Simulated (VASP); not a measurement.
# Ta (P6_3/mmc) in VASP: single point with PBEsol

Aim: the single point of Ta with PBEsol.

Program: VASP 6.6.1. These are calculated values, not measurements. Logs are shortened: lines on timing, memory, paths and dates and some standing lists are left out, and cuts for length are marked.

**1. The cell of the first run**

Symmetry: P6_3/mmc, No. 194, hexagonal system. The conventional cell has a = 2.866 Å, b = 2.866 Å, c = 5.093 Å, α = 90.00°, β = 90.00°, γ = 120.00°. Within 3.8 Å of Ta (site symmetry -6m2) lie 12 Ta at 2.87 to 3.04 Å.

This isn't the form of Ta at room conditions, which is bcc.

**2. Single point, PBEsol**

The input, INCAR:

```
SYSTEM = Ta
ALGO = Normal ; EDIFF = 1E-6
ENCUT = 500 ; GGA = PS
GGA_COMPAT = .False. ; ISIF = 2
ISMEAR = 0 ; LASPH = .True.
LCHARG = .False. ; LREAL = .False.
LWAVE = .False. ; NBANDS = 18
NELM = 120 ; PREC = Accurate
SIGMA = 0.1
```

The input, KPOINTS:

```
k-points
0
Gamma
  27 27 12
  0 0 0
```

The input, POSCAR:

```
Ta
1.0
    2.8658500323      0.0000000000      0.0000000000
   -1.4329250162      2.4818989314      0.0000000000
    0.0000000000      0.0000000000      5.0926752263
Ta
2
Direct
    0.3333333333      0.6666666667      0.2500000000
    0.6666666667      0.3333333333      0.7500000000
```

Potentials or basis: VASP PAW PBE potentials, release 64 (Ta_pv).

Run with:

```console
cat potpaw_PBE.64/Ta_pv/POTCAR > POTCAR
mpirun -np 1 vasp_std > vasp.out
```

OUTCAR:

```text
SYSTEM = Ta
   EDIFF = 1E-6
   ENCUT = 500
   GGA = PS
   ISIF = 2
   ISMEAR = 0
   LASPH = .True.
   LREAL = .False.
   NELM = 120
   PREC = Accurate

 ion  position               nearest neighbor table
   1  0.333  0.667  0.250-   2 3.04   2 3.04   2 3.04   2 3.04   2 3.04   2 3.04
   2  0.667  0.333  0.750-   1 3.04   1 3.04   1 3.04   1 3.04   1 3.04   1 3.04

  LATTYP: Found a hexagonal cell.
 ALAT       =     2.8658500323
 C/A-ratio  =     1.7770208381

  Lattice vectors:

 A1 = (   2.8658500323,   0.0000000000,   0.0000000000)
 A2 = (  -1.4329250162,   2.4818989314,   0.0000000000)
 A3 = (   0.0000000000,   0.0000000000,   5.0926752263)

Analysis of symmetry for initial positions (statically):
=====================================================================
 Subroutine PRICEL returns:
 Original cell was already a primitive cell.

 Routine SETGRP: Setting up the symmetry group for a
 hexagonal supercell.

 Subroutine GETGRP returns: Found 24 space group operations
 (whereof 12 operations were pure point group operations)
 out of a pool of 24 trial point group operations.

The static configuration has the point symmetry D_3d.
 The point group associated with its full space group is D_6h.

Analysis of symmetry for dynamics (positions and initial velocities):
=====================================================================
 Subroutine PRICEL returns:
 Original cell was already a primitive cell.

 Routine SETGRP: Setting up the symmetry group for a
 hexagonal supercell.

 Subroutine GETGRP returns: Found 24 space group operations
 (whereof 12 operations were pure point group operations)
 out of a pool of 24 trial point group operations.

The dynamic configuration has the point symmetry D_3d.
 The point group associated with its full space group is D_6h.

 Subroutine INISYM returns: Found 24 space group operations
 (whereof 12 operations are pure point group operations),
 and found     1 'primitive' translations

----------------------------------------------------------------------------------------

                                     Primitive cell

  volume of cell :      36.2229

  direct lattice vectors                    reciprocal lattice vectors
     2.865850032  0.000000000  0.000000000     0.348936612  0.201458647  0.000000000
    -1.432925016  2.481898931  0.000000000     0.000000000  0.402917293  0.000000000
     0.000000000  0.000000000  5.092675226     0.000000000  0.000000000  0.196360450

  length of vectors
     2.865850032  2.865850032  5.092675226     0.402917293  0.402917293  0.196360450

  position of ions in fractional coordinates (direct lattice)
     0.333333333  0.666666667  0.250000000
     0.666666667  0.333333333  0.750000000

  ion indices of the primitive-cell ions
   primitive index   ion index
                 1           1
                 2           2

----------------------------------------------------------------------------------------

 KPOINTS: k-points

Automatic generation of k-mesh.
 Grid dimensions read from file:
 generate k-points for:   27   27   12

 Generating k-lattice:

  Cartesian coordinates                     Fractional coordinates (reciprocal lattice)
     0.012923578  0.007461431  0.000000000     0.037037037  0.000000000  0.000000000
     0.000000000  0.014922863  0.000000000     0.000000000  0.037037037  0.000000000
     0.000000000  0.000000000  0.016363371     0.000000000  0.000000000  0.083333333

  Length of vectors
     0.014922863  0.014922863  0.016363371

  Shift w.r.t. Gamma in fractional coordinates (k-lattice)
     0.000000000  0.000000000  0.000000000

 Subroutine IBZKPT returns following result:
 ===========================================

 Found    525 irreducible k-points:

 Following reciprocal coordinates:
            Coordinates               Weight
  0.000000  0.000000  0.000000      1.000000
  0.037037  0.000000  0.000000      6.000000
  0.074074  0.000000  0.000000      6.000000
  0.111111  0.000000  0.000000      6.000000
  0.148148  0.000000  0.000000      6.000000
  0.185185  0.000000  0.000000      6.000000
[... 16 lines left out ...]
  0.333333  0.037037  0.000000     12.000000
  0.370370  0.037037  0.000000     12.000000
 [... further k-points ...]
   k-points           NKPTS =    525   k-points in BZ     NKDIM =    525   number of bands    NBANDS=     18
   number of dos      NEDOS =    301   number of ions     NIONS =      2
   total plane-waves  NPLWV =  23040
   dimension x,y,z NGX =    24 NGY =   24 NGZ =   40
   dimension x,y,z NGXF=    48 NGYF=   48 NGZF=   80
   ions per type =               2
   NGX,Y,Z   is equivalent  to a cutoff of  13.92, 13.92, 13.06 a.u.
   NGXF,Y,Z  is equivalent  to a cutoff of  27.84, 27.84, 26.12 a.u.
 SYSTEM =  Ta
   PREC   = accura    normal or accurate (medium, high low for compatibility)
   ISTART =      0    job   : 0-new  1-cont  2-samecut
   ICHARG =      2    charge: 1-file 2-atom 10-const
   ISPIN  =      1    spin polarized calculation?
   LNONCOLLINEAR =      F non collinear calculations
   LSORBIT =      F    spin-orbit coupling
   LASPH  =      T    aspherical Exc in radial PAW
   ENCUT  =  500.0 eV  36.75 Ry    6.06 a.u.   5.23  5.23  9.29*2*pi/ulx,y,z
   NELM   =    120;   NELMIN=  2; NELMDL= -5     # of ELM steps
   EDIFF  = 0.1E-05   stopping-criterion for ELM
   LREAL  =      F    real-space projection
   EDIFFG = 0.1E-04   stopping-criterion for IOM
   NSW    =      0    number of steps for IOM
   IBRION =     -1    ionic relax: 0-MD 1-quasi-New 2-CG
   NFREE  =      0    steps in history (QN), initial steepest desc. (CG)
   ISIF   =      2    stress and relaxation
   ISYM   =      2    0-nonsym 1-usesym 2-fastsym
   POTIM  = 0.5000    time-step for ionic-motion
   TEBEG  =    0.0;   TEEND  =   0.0 temperature during run
   PSTRESS=    0.0 pullay stress
   NELECT =      22.0000    total number of electrons
   NUPDOWN=      -1.0000    fix difference up-down
   EMIN   =  10.00;   EMAX   =-10.00  energy-range for DOS
   EFERMI =   0.00;   METHOD = LEGACY
   ISMEAR =     0;   SIGMA  =   0.10  broadening in eV -4-tet -1-fermi 0-gaus
   EFERMI_NEDOS =   21; number of points for ismear=-14 and -15
   IALGO  =     38    algorithm
   IMIX   =      4    mixing-type and parameters
     AMIX     =   0.40;   BMIX     =  1.00
     AMIX_MAG =   1.60;   BMIX_MAG =  1.00
  volume/ion in A,a.u.               =      18.11       122.22
  Fermi-wavevector in a.u.,A,eV,Ry     =   1.386398  2.619912 26.151745  1.922099
  Thomas-Fermi vector in A             =   2.510717
   LORBIT       =      0    0 simple, 1 ext, 2 COOP (PROOUT), +10 PAW based schemes
   GGA     = PS    functional components
   LHFCALC =     F    Hartree Fock is set to
   AEXX    =    0.0000 exact exchange contribution
   IVDW    =     0    specifies the selected vdW correction
   LEPSILON=     F    determine dielectric tensor
   LRPA    =     F    only Hartree local field effects (RPA)
 non-spin polarized calculation
 Gauss-broadening in eV      SIGMA  =   0.10
  energy-cutoff  :      500.00
  volume of cell :       36.22
 maximum number of plane-waves:       936
 NGX is ok and might be reduce to    24

 number of electron      22.0000000 magnetization

 Free energy of the ion-electron system (eV)
  ---------------------------------------------------
  ext. energy  EPLUGINS =         0.00000000
  ---------------------------------------------------
  free energy    TOTEN  =       -24.51605519 eV

  energy without entropy =      -24.50426677  energy(sigma->0) =      -24.51016098

 E-fermi :   5.7009     XC(G=0): -12.6882

 val. band max:        5.7007094217   @ k =   0.2222   0.2222   0.0000
 cond. band min:       5.7019386501   @ k =   0.3333   0.1852   0.1667
 fundamental gap:      0.0012292284
 Fermi energy:         5.7009469476

 k-point     1 :       0.0000    0.0000    0.0000
  band No.  band energies     occupation
      1     -28.8003      2.00000
      2     -27.8639      2.00000
      3     -27.7478      2.00000
      4     -27.7478      2.00000
      5     -27.6535      2.00000
      6     -27.6535      2.00000
[... 10 lines left out ...]
     17      11.0476      0.00000
     18      11.0476      0.00000

 k-point     2 :       0.0370    0.0000    0.0000
  band No.  band energies     occupation
      1     -28.7952      2.00000
      2     -27.8644      2.00000
      3     -27.7642      2.00000
      4     -27.7523      2.00000
      5     -27.6703      2.00000
      6     -27.6564      2.00000
[... 10 lines left out ...]
     17      11.0741      0.00000
     18      11.1798      0.00000

 k-point     3 :       0.0741    0.0000    0.0000
  band No.  band energies     occupation
      1     -28.7803      2.00000
      2     -27.8662      2.00000
      3     -27.8121      2.00000
      4     -27.7653      2.00000
      5     -27.7194      2.00000
      6     -27.6651      2.00000
[... 10 lines left out ...]
     17      11.1435      0.00000
     18      11.5282      0.00000

 k-point     4 :       0.1111    0.0000    0.0000
  band No.  band energies     occupation
      1     -28.7560      2.00000
      2     -27.8889      2.00000
      3     -27.8694      2.00000
      4     -27.7972      2.00000
      5     -27.7859      2.00000
      6     -27.6792      2.00000
[... 375 lines left out ...]
      4     -27.9711      2.00000
      5     -27.9293      2.00000
      6     -27.8207      2.00000
[... 10 lines left out ...]
     17      11.4538      0.00000
     18      13.9186      0.00000

 k-point    23 :       0.3333    0.0370    0.0000
  band No.  band energies     occupation
      1     -28.6769      2.00000
      2     -28.5623      2.00000
      3     -28.4457      2.00000
      4     -28.0019      2.00000
      5     -27.9495      2.00000
      6     -27.8446      2.00000
[... 10 lines left out ...]
     17      11.4518      0.00000
     18      13.8763      0.00000

 k-point    24 :       0.3704    0.0370    0.0000
  band No.  band energies     occupation
      1     -28.7696      2.00000
      2     -28.6487      2.00000
      3     -28.3951      2.00000
      4     -28.0274      2.00000
      5     -27.9716      2.00000
      6     -27.8646      2.00000
[... 10 lines left out ...]
     17      11.7031      0.00000
     18      13.9857      0.00000

 [... further k-points ...]

------------------------ aborting loop because EDIFF is reached ----------------------------------------

  FORCE on cell =-STRESS in cart. coord.  units (eV):
  Direction    XX          YY          ZZ          XY          YZ          ZX
  --------------------------------------------------------------------------------------
  -------------------------------------------------------------------------------------
  Total        0.0538154      0.0538154     -0.0018717     -0.0000000      0.0000000     -0.0000000
  in kB        2.3803100      2.3803100     -0.0827878     -0.0000000      0.0000000     -0.0000000
  external PRESSURE =       1.5592774 kB  Pullay stress =       0.0000000 kB

 VOLUME and BASIS-vectors are now :
 -----------------------------------------------------------------------------
  energy-cutoff  :      500.00
  volume of cell :       36.22
      direct lattice vectors                 reciprocal lattice vectors
     2.865850032  0.000000000  0.000000000     0.348936612  0.201458647  0.000000000
    -1.432925016  2.481898931  0.000000000     0.000000000  0.402917293  0.000000000
     0.000000000  0.000000000  5.092675226     0.000000000  0.000000000  0.196360450

 POSITION                                       TOTAL-FORCE (eV/Angst)
 -----------------------------------------------------------------------------------
     -0.00000      1.65460      1.27317         0.000000      0.000000      0.000000
      1.43293      0.82730      3.81951        -0.000000      0.000000      0.000000
 -----------------------------------------------------------------------------------
    total drift:                                0.000000     -0.000000      0.000000

  FREE ENERGIE OF THE ION-ELECTRON SYSTEM (eV)
  ---------------------------------------------------
  free  energy   TOTEN  =       -24.5160551890 eV

  energy  without entropy=      -24.5042667728  energy(sigma->0) =      -24.51016098
```

Wall time 4.1 min (1 thread of Intel Xeon (Emerald Rapids), shared host); peak memory 0.37 GiB.

Results:

| Property | Result |
| --- | --- |
| Free energy | -24.5161 eV |
| Pressure | 0.2 GPa |
| Band gap on the k mesh | zero (bands 11 and 12 overlap by 2.39 eV) |

Stress tensor (GPa, compression positive):
```
 0.24  0.00  0.00
 0.00  0.24  0.00
 0.00  0.00 -0.01
```

Levels at points of the mesh, in eV from the Fermi level:
```
           k point  band 7  band 8  band 9  band 10  band 11  band 12  band 13  band 14  band 15  band 16
(0.00, 0.00, 0.00)   -8.33   -5.02   -0.59     0.03     0.59     0.59     1.19     1.19     3.06     3.06
(0.00, 0.00, 0.50)   -6.43   -6.43   -1.20    -1.20     0.64     0.64     0.64     0.64     4.59     4.59
```

Caveat: the PAW data sets were made with another functional, which shifts forces and pressure a little; spin-orbit coupling is left out, which moves the levels of the heavy elements.
